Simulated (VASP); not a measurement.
# Si3O2 (P321) in VASP: a series of runs

Si3O2 is run at these levels: PBE; tasks: single point, relaxation of cell and atoms.

Everything below comes from runs of VASP 6.6.1. Logs are shortened: lines on timing, memory, paths and dates and some standing lists are left out, and cuts for length are marked.

## (1) The cell of the first run

The structure is trigonal, space group P321 (No. 150). Conventional cell: a = 3.478 Å, b = 3.478 Å, c = 5.432 Å, α = 90.00°, β = 90.00°, γ = 120.00°. Si (site symmetry 2) has 2 Si at 1.51 Å and 2 O at 1.90 Å within 2.0 Å. O (site symmetry 3) has 3 Si at 1.90 Å within 2.5 Å.

## (2) Single point, PBE

File INCAR:

```
SYSTEM = Si3O2
  PREC = Accurate
  ENCUT = 520
  EDIFF = 1E-6
  ISMEAR = 0
  SIGMA = 0.1
  LREAL = .FALSE.
  LASPH = .TRUE.
  NELM = 60
  ALGO = Normal
  ISIF = 2
  LWAVE = .FALSE.
  LCHARG = .TRUE.
  GGA = PE
  LELF = .TRUE.
  LVHAR = .TRUE.
  NBANDS = 20
```

File KPOINTS:

```
Automatic mesh
0
G
  6 6 4
  0 0 0
```

File POSCAR:

```
Si3O2
1.0
    3.4779461800      0.0000000000      0.0000000000
   -1.7389730900      3.0119897400      0.0000000000
    0.0000000000      0.0000000000      5.4320498600
Si O
3 2
Direct
    0.2499999900      0.2499999900      0.0000000000
    0.7500000100      0.0000000000      0.0000000000
    0.0000000000      0.7500000100      0.0000000000
    0.3333333300      0.6666666700      0.2500000000
    0.6666666700      0.3333333300      0.7500000000
```

Potentials or basis: VASP PAW PBE potentials, release 64 (Si, O).

Command:

```sh
$ cat potpaw_PBE.64/Si/POTCAR potpaw_PBE.64/O/POTCAR > POTCAR
$ mpirun -np 1 vasp_std > vasp.out
```

OUTCAR:

```text
SYSTEM = Si3O2
   PREC = Accurate
   ENCUT = 520
   EDIFF = 1E-6
   ISMEAR = 0
   LREAL = .FALSE.
   LASPH = .TRUE.
   NELM = 60
   ISIF = 2
   GGA = PE

 ion  position               nearest neighbor table
   1  0.250  0.250  0.000-   3 1.51   2 1.51   4 1.90   5 1.90   2 2.30   3 2.30   3 2.30   2 2.30

   2  0.750  0.000  0.000-   1 1.51   3 1.51   5 1.90   4 1.90   3 2.30   1 2.30   3 2.30   1 2.30

   3  0.000  0.750  0.000-   1 1.51   2 1.51   4 1.90   5 1.90   2 2.30   1 2.30   1 2.30   2 2.30

   4  0.333  0.667  0.250-   3 1.90   2 1.90   1 1.90
   5  0.667  0.333  0.750-   2 1.90   3 1.90   1 1.90

 -----------------------------------------------------------------------------
|                                                                             |
|           W    W    AA    RRRRR   N    N  II  N    N   GGGG   !!!           |
|           W    W   A  A   R    R  NN   N  II  NN   N  G    G  !!!           |
|           W    W  A    A  R    R  N N  N  II  N N  N  G       !!!           |
|           W WW W  AAAAAA  RRRRR   N  N N  II  N  N N  G  GGG   !            |
|           WW  WW  A    A  R   R   N   NN  II  N   NN  G    G                |
|           W    W  A    A  R    R  N    N  II  N    N   GGGG   !!!           |
|                                                                             |
|     The distance between some ions is very small. Please check the          |
|     nearest-neighbor list in the OUTCAR file.                               |
|     I HOPE YOU KNOW WHAT YOU ARE DOING!                                     |
|                                                                             |
 -----------------------------------------------------------------------------

  LATTYP: Found a hexagonal cell.
 ALAT       =     3.4779461800
 C/A-ratio  =     1.5618556409

  Lattice vectors:

 A1 = (   3.4779461800,   0.0000000000,   0.0000000000)
 A2 = (  -1.7389730900,   3.0119897400,   0.0000000000)
 A3 = (   0.0000000000,   0.0000000000,   5.4320498600)

Analysis of symmetry for initial positions (statically):
=====================================================================
 Subroutine PRICEL returns:
 Original cell was already a primitive cell.

 Routine SETGRP: Setting up the symmetry group for a
 hexagonal supercell.

 Subroutine GETGRP returns: Found  6 space group operations
 (whereof  6 operations were pure point group operations)
 out of a pool of 24 trial point group operations.

The static configuration has the point symmetry D_3 .

Analysis of symmetry for dynamics (positions and initial velocities):
=====================================================================
 Subroutine PRICEL returns:
 Original cell was already a primitive cell.

 Routine SETGRP: Setting up the symmetry group for a
 hexagonal supercell.

 Subroutine GETGRP returns: Found  6 space group operations
 (whereof  6 operations were pure point group operations)
 out of a pool of 24 trial point group operations.

The dynamic configuration has the point symmetry D_3 .

 Subroutine INISYM returns: Found  6 space group operations
 (whereof  6 operations are pure point group operations),
 and found     1 'primitive' translations

----------------------------------------------------------------------------------------

                                     Primitive cell

  volume of cell :      56.9036

  direct lattice vectors                    reciprocal lattice vectors
     3.477946180  0.000000000  0.000000000     0.287526013  0.166003222  0.000000000
    -1.738973090  3.011989740  0.000000000     0.000000000  0.332006443  0.000000000
     0.000000000  0.000000000  5.432049860     0.000000000  0.000000000  0.184092566

  length of vectors
     3.477946180  3.477946176  5.432049860     0.332006443  0.332006443  0.184092566

  position of ions in fractional coordinates (direct lattice)
     0.249999990  0.249999990  0.000000000
     0.750000010  0.000000000  0.000000000
     0.000000000  0.750000010  0.000000000
     0.333333330  0.666666670  0.250000000
     0.666666670  0.333333330  0.750000000

  ion indices of the primitive-cell ions
   primitive index   ion index
                 1           1
                 2           2
                 3           3
                 4           4
                 5           5

----------------------------------------------------------------------------------------

 KPOINTS: Automatic mesh

Automatic generation of k-mesh.
 Grid dimensions read from file:
 generate k-points for:    6    6    4

 Generating k-lattice:

  Cartesian coordinates                     Fractional coordinates (reciprocal lattice)
     0.047921002  0.027667204  0.000000000     0.166666667  0.000000000  0.000000000
     0.000000000  0.055334407  0.000000000     0.000000000  0.166666667  0.000000000
     0.000000000  0.000000000  0.046023142     0.000000000  0.000000000  0.250000000

  Length of vectors
     0.055334407  0.055334407  0.046023142

  Shift w.r.t. Gamma in fractional coordinates (k-lattice)
     0.000000000  0.000000000  0.000000000

 Subroutine IBZKPT returns following result:
 ===========================================

 Found     24 irreducible k-points:

 Following reciprocal coordinates:
            Coordinates               Weight
  0.000000  0.000000  0.000000      1.000000
  0.166667 -0.000000  0.000000      6.000000
  0.333333 -0.000000  0.000000      6.000000
  0.500000  0.000000  0.000000      3.000000
  0.166667  0.166667  0.000000      6.000000
  0.333333  0.166667  0.000000     12.000000
[... 16 lines left out ...]
  0.333333  0.166667  0.500000     12.000000
  0.333333  0.333333  0.500000      2.000000
   k-points           NKPTS =     24   k-points in BZ     NKDIM =     24   number of bands    NBANDS=     20
   number of dos      NEDOS =    301   number of ions     NIONS =      5
   total plane-waves  NPLWV =  31360
   dimension x,y,z NGX =    28 NGY =   28 NGZ =   40
   dimension x,y,z NGXF=    56 NGYF=   56 NGZF=   80
   ions per type =               3   2
   NGX,Y,Z   is equivalent  to a cutoff of  13.38, 13.38, 12.24 a.u.
   NGXF,Y,Z  is equivalent  to a cutoff of  26.77, 26.77, 24.48 a.u.
 SYSTEM =  Si3O2
   PREC   = accura    normal or accurate (medium, high low for compatibility)
   ISTART =      0    job   : 0-new  1-cont  2-samecut
   ICHARG =      2    charge: 1-file 2-atom 10-const
   ISPIN  =      1    spin polarized calculation?
   LNONCOLLINEAR =      F non collinear calculations
   LSORBIT =      F    spin-orbit coupling
   LASPH  =      T    aspherical Exc in radial PAW
   ENCUT  =  520.0 eV  38.22 Ry    6.18 a.u.   6.47  6.47 10.10*2*pi/ulx,y,z
   NELM   =     60;   NELMIN=  2; NELMDL= -5     # of ELM steps
   EDIFF  = 0.1E-05   stopping-criterion for ELM
   LREAL  =      F    real-space projection
   EDIFFG = 0.1E-04   stopping-criterion for IOM
   NSW    =      0    number of steps for IOM
   IBRION =     -1    ionic relax: 0-MD 1-quasi-New 2-CG
   NFREE  =      0    steps in history (QN), initial steepest desc. (CG)
   ISIF   =      2    stress and relaxation
   ISYM   =      2    0-nonsym 1-usesym 2-fastsym
   POTIM  = 0.5000    time-step for ionic-motion
   TEBEG  =    0.0;   TEEND  =   0.0 temperature during run
   PSTRESS=    0.0 pullay stress
   NELECT =      24.0000    total number of electrons
   NUPDOWN=      -1.0000    fix difference up-down
   EMIN   =  10.00;   EMAX   =-10.00  energy-range for DOS
   EFERMI =   0.00;   METHOD = LEGACY
   ISMEAR =     0;   SIGMA  =   0.10  broadening in eV -4-tet -1-fermi 0-gaus
   EFERMI_NEDOS =   21; number of points for ismear=-14 and -15
   IALGO  =     38    algorithm
   IMIX   =      4    mixing-type and parameters
     AMIX     =   0.40;   BMIX     =  1.00
     AMIX_MAG =   1.60;   BMIX_MAG =  1.00
  volume/ion in A,a.u.               =      11.38        76.80
  Fermi-wavevector in a.u.,A,eV,Ry     =   1.227718  2.320050 20.507939  1.507291
  Thomas-Fermi vector in A             =   2.362671
   LORBIT       =      0    0 simple, 1 ext, 2 COOP (PROOUT), +10 PAW based schemes
   GGA     = PE    functional components
   LHFCALC =     F    Hartree Fock is set to
   AEXX    =    0.0000 exact exchange contribution
   IVDW    =     0    specifies the selected vdW correction
   LEPSILON=     F    determine dielectric tensor
   LRPA    =     F    only Hartree local field effects (RPA)
 non-spin polarized calculation
 Gauss-broadening in eV      SIGMA  =   0.10
  energy-cutoff  :      520.00
  volume of cell :       56.90
 maximum number of plane-waves:      1556
 NGX is ok and might be reduce to    28
   NGX = 13   NGY = 13   NGZ = 21

 number of electron      23.9999992 magnetization

 Free energy of the ion-electron system (eV)
  ---------------------------------------------------
  ext. energy  EPLUGINS =         0.00000000
  ---------------------------------------------------
  free energy    TOTEN  =         4.57259052 eV

  energy without entropy =        4.57735997  energy(sigma->0) =        4.57497525

 E-fermi :   6.9617     XC(G=0): -10.0470

 val. band max:        6.9239476072   @ k =   0.5000   0.0000   0.2500
 cond. band min:       7.0189545753   @ k =   0.5000   0.0000   0.0000
 fundamental gap:      0.0950069681
 Fermi energy:         6.9617154801

 k-point     1 :       0.0000    0.0000    0.0000
  band No.  band energies     occupation
      1     -14.6456      2.00000
      2     -12.6784      2.00000
      3      -6.4370      2.00000
      4      -0.1162      2.00000
      5       0.4077      2.00000
      6       0.4077      2.00000
[... 12 lines left out ...]
     19      15.7648      0.00000
     20      17.8297      0.00000

 k-point     2 :       0.1667   -0.0000    0.0000
  band No.  band energies     occupation
      1     -14.4021      2.00000
      2     -12.6555      2.00000
      3      -6.5255      2.00000
      4      -1.5059      2.00000
      5      -0.5743      2.00000
      6       0.4469      2.00000
[... 498 lines left out ...]
 k-point    24 :       0.3333    0.3333    0.5000
  band No.  band energies     occupation
      1     -12.9715      2.00000
      2     -12.9715      2.00000
      3      -6.9925      2.00000
      4      -3.5413      2.00000
      5      -3.5413      2.00000
      6      -0.3063      2.00000
[... 12 lines left out ...]
     19      17.2223      0.00000
     20      17.5047      0.00000

------------------------ aborting loop because EDIFF is reached ----------------------------------------

  FORCE on cell =-STRESS in cart. coord.  units (eV):
  Direction    XX          YY          ZZ          XY          YZ          ZX
  --------------------------------------------------------------------------------------
  -------------------------------------------------------------------------------------
  Total      101.9627101    101.9627098      3.0949915      0.0000000      0.0000000     -0.0000000
  in kB     2870.8589784   2870.8589691     87.1424869      0.0000000      0.0000000     -0.0000000
  external PRESSURE =    1942.9534781 kB  Pullay stress =       0.0000000 kB

 VOLUME and BASIS-vectors are now :
 -----------------------------------------------------------------------------
  energy-cutoff  :      520.00
  volume of cell :       56.90
      direct lattice vectors                 reciprocal lattice vectors
     3.477946180  0.000000000  0.000000000     0.287526013  0.166003222  0.000000000
    -1.738973090  3.011989740  0.000000000     0.000000000  0.332006443  0.000000000
     0.000000000  0.000000000  5.432049860     0.000000000  0.000000000  0.184092566

 POSITION                                       TOTAL-FORCE (eV/Angst)
 -----------------------------------------------------------------------------------
      0.43474      0.75300      0.00000        32.373823     56.073107     -0.000000
      2.60846      0.00000      0.00000       -64.747647     -0.000000      0.000000
     -1.30423      2.25899      0.00000        32.373823    -56.073107      0.000000
     -0.00000      2.00799      1.35801         0.000000     -0.000000      1.109521
      1.73897      1.00400      4.07404         0.000000     -0.000000     -1.109521
 -----------------------------------------------------------------------------------
    total drift:                               -0.000000     -0.000000     -0.000000

  FREE ENERGIE OF THE ION-ELECTRON SYSTEM (eV)
  ---------------------------------------------------
  free  energy   TOTEN  =         4.5725905247 eV

  energy  without entropy=        4.5773599725  energy(sigma->0) =        4.57497525
```

Run time: 19 s. Hardware: 1 thread of Intel Xeon 6975P-C (Granite Rapids), shared host; peak memory 0.17 GiB.

What came out:

| Item | Value |
| --- | --- |
| Free energy | 4.5726 eV |
| Pressure | 194.3 GPa |
| Largest force | 64.748 eV/Å |
| Band gap on the k mesh | zero (band 12 reaches 7.02 eV, above the bottom of band 13 at 5.95 eV) |

Forces on the atoms (eV/Å):
```
Si   32.374  56.073   0.000
Si  -64.748   0.000   0.000
Si   32.374 -56.073   0.000
O     0.000   0.000   1.110
O     0.000   0.000  -1.110
```

Stress tensor (GPa, compression positive):
```
287.09   0.00   0.00
  0.00 287.09   0.00
  0.00   0.00   8.71
```

Levels at points of the mesh, in eV from the Fermi level:
| k point | band 9 | band 10 | band 11 | band 12 | band 13 | band 14 | band 15 | band 16 |
| --- | --- | --- | --- | --- | --- | --- | --- | --- |
| (0.00, 0.00, 0.00) | -4.72 | -4.72 | -1.34 | -1.34 | -1.02 | 2.43 | 4.17 | 4.17 |
| (0.50, 0.00, 0.00) | -4.76 | -2.16 | -0.97 | 0.06 | 0.60 | 3.55 | 5.49 | 7.35 |
| (0.00, 0.00, 0.50) | -4.73 | -4.73 | -1.36 | -1.36 | -0.20 | 2.26 | 4.12 | 4.12 |
| (0.50, 0.00, 0.50) | -4.70 | -1.91 | -1.10 | -0.13 | 0.68 | 3.36 | 5.53 | 7.75 |

Caveat: forces of over 1 eV/Å act on the atoms, so gaps and moduli don't describe the material at rest.

[end of part 1 of 2]
